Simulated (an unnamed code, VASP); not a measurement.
**TaRu5: VASP beside the unnamed code**

```xyz
12
Lattice="0.0000 0.0000 4.3710 4.7897 -0.0003 0.0000 -0.0005 8.3006 0.0000" Properties=species:S:1:pos:R:3 pbc="T T T"
Ta    0.0015    0.0003    2.1855
Ta    2.3966    4.1498    2.1854
Ru    3.2202    2.7169    0.0005
Ru    0.8251    6.8676   -0.0004
Ru    3.1338   -0.0004    0.0000
Ru    0.7385    4.1502   -0.0002
Ru    0.8254    1.4333    0.0001
Ru    3.2200    5.5837   -0.0001
Ru    0.0016    2.7703    2.1853
Ru    2.3958    6.9205    2.1855
Ru    2.3966    1.3794    2.1855
Ru    0.0015    5.5305    2.1855
```

Change from the starting cell: cell x2, atoms moved at random (sigma 0.05 Å) and cell strained at random (1.5 %), then relaxed without symmetry.

Alike in both runs: functional PBE; k mesh 6 × 4 × 4; occupations gaussian, width 0.2 eV; no spin polarisation.

The unnamed code relaxed the structure, and its values are those at the end. VASP's run is a single point on that final structure, the one shown.

|  | VASP | unnamed code |
| --- | --- | --- |
| version | VASP 6.6.1 | unnamed code |
| potentials or method | VASP PAW PBE potentials, release 64 (Ta_pv, Ru_pv), cutoff 520 eV | scalar-relativistic, plane waves, PAW |
| valence electrons in the cell | 162 | 186 |

VASP gave:

| Quantity | Value |
| --- | --- |
| gap on the k mesh at the Fermi level (eV) | none |
| pressure (GPa) | 0.0 |
| rms of the force components (eV/Å) | 0.004 |

Q: Which values does the unnamed code return?

A: gap on the k mesh at the Fermi level (eV): none; pressure (GPa): 0.0; rms of the force components (eV/Å): 0.002.

A gap of «none» marks a metal or a gap that the smearing closes. VASP's potentials hold 162 valence electrons a cell and the unnamed code's 186, so a difference there can come from the potentials and not from the codes.

Spin-orbit coupling is off throughout.

Run times:

- unnamed code: 81 s of wall time on 4 threads of an Intel Xeon 6975P-C (Granite Rapids), started by `dft run input.yaml --threads 4 --pin off --max-ram 8192MiB --backend cpu --events-out ev --progress --plain --runs-dir out`.

Each run was timed once on a shared host, so it is rough. The unnamed code's time covers its whole relaxation, of 7 steps. The unnamed code was a development build. These times show the scale of the cost.
